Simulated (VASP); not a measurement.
Cr3Pd, 4 atoms in the cell. Symmetry: Pm-3m, No. 221, cubic system. The conventional cell has a = 3.786 Å, b = 3.786 Å, c = 3.786 Å, α = 90.00°, β = 90.00°, γ = 90.00°. Within 3.5 Å of Cr (site symmetry 4/mmm) lie 8 Cr at 2.68 Å and 4 Pd at 2.68 Å. Within 3.5 Å of Pd (site symmetry m-3m) lie 12 Cr at 2.68 Å. 

* Program: VASP 6.6.1
* Task: single point
* Functional: PBEsol
* Potentials or basis: VASP PAW PBE potentials, release 64 (Cr_pv, Pd)
* Cutoff: 520 eV
* k mesh: 12 × 12 × 12
* Occupations: gaussian, width 0.1 eV
* Spin: no spin polarisation
* Dipole correction: no
* Further INCAR settings: ALGO = Fast; EDIFF = 1e-07; NBANDS = 31

Potentials or basis: VASP PAW PBE potentials, release 64 (Cr_pv, Pd).

Command:

```bash
$ cat potpaw_PBE.64/Cr_pv/POTCAR potpaw_PBE.64/Pd/POTCAR > POTCAR
$ mpirun -np 1 vasp_std > vasp.out
```

Hardware: 1 thread of Intel Xeon 8481C (shared host).

Problem. Estimate the wall time of this run.

Solution. Wall time 4.1 min on 1 thread of Intel Xeon 8481C (shared host), peak memory 0.25 GiB. Counts: scf iterations 23, k points 84.
